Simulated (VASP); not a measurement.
# Hf (P6_3/mmc) in VASP: single point with PBE

Aim: the single point of Hf with PBE.

All numbers are computed with VASP 6.6.1; they aren't measurements. Logs are shortened: lines on timing, memory, paths and dates and some standing lists are left out, and cuts for length are marked.

## Step 1: The cell of the first run

The structure is hexagonal, space group P6_3/mmc (No. 194). The conventional cell has a = 3.197 Å, b = 3.197 Å, c = 5.058 Å, α = 90.00°, β = 90.00°, γ = 120.00°. Hf (site symmetry -6m2) has 12 Hf at 3.13 to 3.20 Å within 4.1 Å.

## Step 2: Single point, PBE

Input file INCAR:

```
SYSTEM = Hf
PREC = Accurate ; ENCUT = 500
EDIFF = 1E-6 ; ISMEAR = -1
SIGMA = 0.1 ; LREAL = .False.
LASPH = .True. ; NELM = 120
ALGO = Normal ; ISIF = 2
LWAVE = .False. ; LCHARG = .False.
GGA = PE ; NBANDS = 17
GGA_COMPAT = .False.
```

Input file KPOINTS:

```
Automatic mesh
0
Gamma
  9 9 5
  0 0 0
```

Input file POSCAR:

```
Hf
1.0
    3.1967000000      0.0000000000      0.0000000000
   -1.5983500000      2.7684234100      0.0000000000
    0.0000000000      0.0000000000      5.0578000000
Hf
2
Direct
    0.3333333339      0.6666666679      0.2500000000
    0.6666666661      0.3333333321      0.7500000000
```

Potentials or basis: VASP PAW PBE potentials, release 64 (Hf_pv).

The run is started by

```bash
> cat potpaw_PBE.64/Hf_pv/POTCAR > POTCAR
> mpirun -np 1 vasp_std > vasp.out
```

OUTCAR:

```text
SYSTEM = Hf
   PREC = Accurate
   ENCUT = 500
   EDIFF = 1E-6
   ISMEAR = -1
   LREAL = .False.
   LASPH = .True.
   NELM = 120
   ISIF = 2
   GGA = PE

 ion  position               nearest neighbor table
   1  0.333  0.667  0.250-   2 3.13   2 3.13   2 3.13   2 3.13   2 3.13   2 3.13
   2  0.667  0.333  0.750-   1 3.13   1 3.13   1 3.13   1 3.13   1 3.13   1 3.13

  LATTYP: Found a hexagonal cell.
 ALAT       =     3.1967000000
 C/A-ratio  =     1.5821941377

  Lattice vectors:

 A1 = (   3.1967000000,   0.0000000000,   0.0000000000)
 A2 = (  -1.5983500000,   2.7684234100,   0.0000000000)
 A3 = (   0.0000000000,   0.0000000000,   5.0578000000)

Analysis of symmetry for initial positions (statically):
=====================================================================
 Subroutine PRICEL returns:
 Original cell was already a primitive cell.

 Routine SETGRP: Setting up the symmetry group for a
 hexagonal supercell.

 Subroutine GETGRP returns: Found 24 space group operations
 (whereof 12 operations were pure point group operations)
 out of a pool of 24 trial point group operations.

The static configuration has the point symmetry D_3d.
 The point group associated with its full space group is D_6h.

Analysis of symmetry for dynamics (positions and initial velocities):
=====================================================================
 Subroutine PRICEL returns:
 Original cell was already a primitive cell.

 Routine SETGRP: Setting up the symmetry group for a
 hexagonal supercell.

 Subroutine GETGRP returns: Found 24 space group operations
 (whereof 12 operations were pure point group operations)
 out of a pool of 24 trial point group operations.

The dynamic configuration has the point symmetry D_3d.
 The point group associated with its full space group is D_6h.

 Subroutine INISYM returns: Found 24 space group operations
 (whereof 12 operations are pure point group operations),
 and found     1 'primitive' translations

----------------------------------------------------------------------------------------

                                     Primitive cell

  volume of cell :      44.7606

  direct lattice vectors                    reciprocal lattice vectors
     3.196700000  0.000000000  0.000000000     0.312822598  0.180608211  0.000000000
    -1.598350000  2.768423410  0.000000000     0.000000000  0.361216422  0.000000000
     0.000000000  0.000000000  5.057800000     0.000000000  0.000000000  0.197714421
[... 83 lines left out ...]
   NELM   =    120;   NELMIN=  2; NELMDL= -5     # of ELM steps
   EDIFF  = 0.1E-05   stopping-criterion for ELM
   LREAL  =      F    real-space projection
   EDIFFG = 0.1E-04   stopping-criterion for IOM
   NSW    =      0    number of steps for IOM
   IBRION =     -1    ionic relax: 0-MD 1-quasi-New 2-CG
   NFREE  =      0    steps in history (QN), initial steepest desc. (CG)
   ISIF   =      2    stress and relaxation
   ISYM   =      2    0-nonsym 1-usesym 2-fastsym
   POTIM  = 0.5000    time-step for ionic-motion
   TEBEG  =    0.0;   TEEND  =   0.0 temperature during run
   PSTRESS=    0.0 pullay stress
   NELECT =      20.0000    total number of electrons
   NUPDOWN=      -1.0000    fix difference up-down
   EMIN   =  10.00;   EMAX   =-10.00  energy-range for DOS
   EFERMI =   0.00;   METHOD = LEGACY
   ISMEAR =    -1;   SIGMA  =   0.10  broadening in eV -4-tet -1-fermi 0-gaus
   EFERMI_NEDOS =   21; number of points for ismear=-14 and -15
   IALGO  =     38    algorithm
   IMIX   =      4    mixing-type and parameters
     AMIX     =   0.40;   BMIX     =  1.00
     AMIX_MAG =   1.60;   BMIX_MAG =  1.00
  volume/ion in A,a.u.               =      22.38       151.03
  Fermi-wavevector in a.u.,A,eV,Ry     =   1.251563  2.365112 21.312311  1.566411
  Thomas-Fermi vector in A             =   2.385505
   LORBIT       =      0    0 simple, 1 ext, 2 COOP (PROOUT), +10 PAW based schemes
   GGA     = PE    functional components
   LHFCALC =     F    Hartree Fock is set to
   AEXX    =    0.0000 exact exchange contribution
   IVDW    =     0    specifies the selected vdW correction
   LEPSILON=     F    determine dielectric tensor
   LRPA    =     F    only Hartree local field effects (RPA)
 non-spin polarized calculation
  energy-cutoff  :      500.00
  volume of cell :       44.76
 maximum number of plane-waves:      1158
 NGX is ok and might be reduce to    24

 number of electron      20.0000004 magnetization

 Free energy of the ion-electron system (eV)
  ---------------------------------------------------
  ext. energy  EPLUGINS =         0.00000000
  ---------------------------------------------------
  free energy    TOTEN  =       -19.87765597 eV

  energy without entropy =      -19.82575669  energy(sigma->0) =      -19.85170633

 E-fermi :   4.9016     XC(G=0): -11.2810

 val. band max:        4.8821961566   @ k =   0.0000   0.0000   0.4000
 cond. band min:       4.9637500656   @ k =   0.3333   0.2222   0.4000
 fundamental gap:      0.0815539090
 Fermi energy:         4.9015702855

 k-point     1 :       0.0000    0.0000    0.0000
  band No.  band energies     occupation
      1     -26.1572      2.00000
      2     -25.4124      2.00000
      3     -25.4124      2.00000
      4     -25.2914      2.00000
      5     -25.2847      2.00000
      6     -25.2847      2.00000
[... 457 lines left out ...]
      4     -25.6260      2.00000
      5     -25.5309      2.00000
      6     -25.5309      2.00000
[... 9 lines left out ...]
     16      10.2178      0.00000
     17      11.0825      0.00000

 [... further k-points ...]

------------------------ aborting loop because EDIFF is reached ----------------------------------------

  FORCE on cell =-STRESS in cart. coord.  units (eV):
  Direction    XX          YY          ZZ          XY          YZ          ZX
  --------------------------------------------------------------------------------------
  -------------------------------------------------------------------------------------
  Total        0.0886250      0.0886250      0.0523098      0.0000000      0.0000000     -0.0000000
  in kB        3.1722758      3.1722758      1.8723973      0.0000000      0.0000000     -0.0000000
  external PRESSURE =       2.7389829 kB  Pullay stress =       0.0000000 kB

 VOLUME and BASIS-vectors are now :
 -----------------------------------------------------------------------------
  energy-cutoff  :      500.00
  volume of cell :       44.76
      direct lattice vectors                 reciprocal lattice vectors
     3.196700000  0.000000000  0.000000000     0.312822598  0.180608211  0.000000000
    -1.598350000  2.768423410  0.000000000     0.000000000  0.361216422  0.000000000
     0.000000000  0.000000000  5.057800000     0.000000000  0.000000000  0.197714421

 POSITION                                       TOTAL-FORCE (eV/Angst)
 -----------------------------------------------------------------------------------
     -0.00000      1.84562      1.26445        -0.000000     -0.000000      0.000000
      1.59835      0.92281      3.79335         0.000000      0.000000      0.000000
 -----------------------------------------------------------------------------------
    total drift:                               -0.000000     -0.000000     -0.000000

  FREE ENERGIE OF THE ION-ELECTRON SYSTEM (eV)
  ---------------------------------------------------
  free  energy   TOTEN  =       -19.8776559683 eV

  energy  without entropy=      -19.8257566918  energy(sigma->0) =      -19.85170633
```

stdout:

```text
POSCAR found type information on POSCAR Hf
 POSCAR found :  1 types and       2 ions
 scaLAPACK will be used
 LDA part: xc-table for (Slater+PW92), standard interpolation
 POSCAR, INCAR and KPOINTS ok, starting setup
 FFT: planning ... GRIDC
 FFT: planning ... GRID_SOFT
 FFT: planning ... GRID
 WAVECAR not read
 entering main loop
```

It took 28 s on 1 thread of Intel Xeon 8259CL, shared host; peak memory 0.17 GiB.

What came out:

| Property | Result |
| --- | --- |
| Free energy | -19.8777 eV |
| Pressure | 0.3 GPa |
| Band gap on the k mesh | zero (bands 10 and 11 overlap by 1.54 eV) |

Levels at points of the mesh, in eV from the Fermi level:
```tsv
k point	band 8	band 9	band 10	band 11	band 12	band 13
(0.00, 0.00, 0.00)	-3.69	0.65	1.20	1.20	1.47	2.02
```

Caveat: spin-orbit coupling is left out, which moves the levels of the heavy elements.

The gap in the log of VASP goes by the Fermi energy; the results here count the filled bands.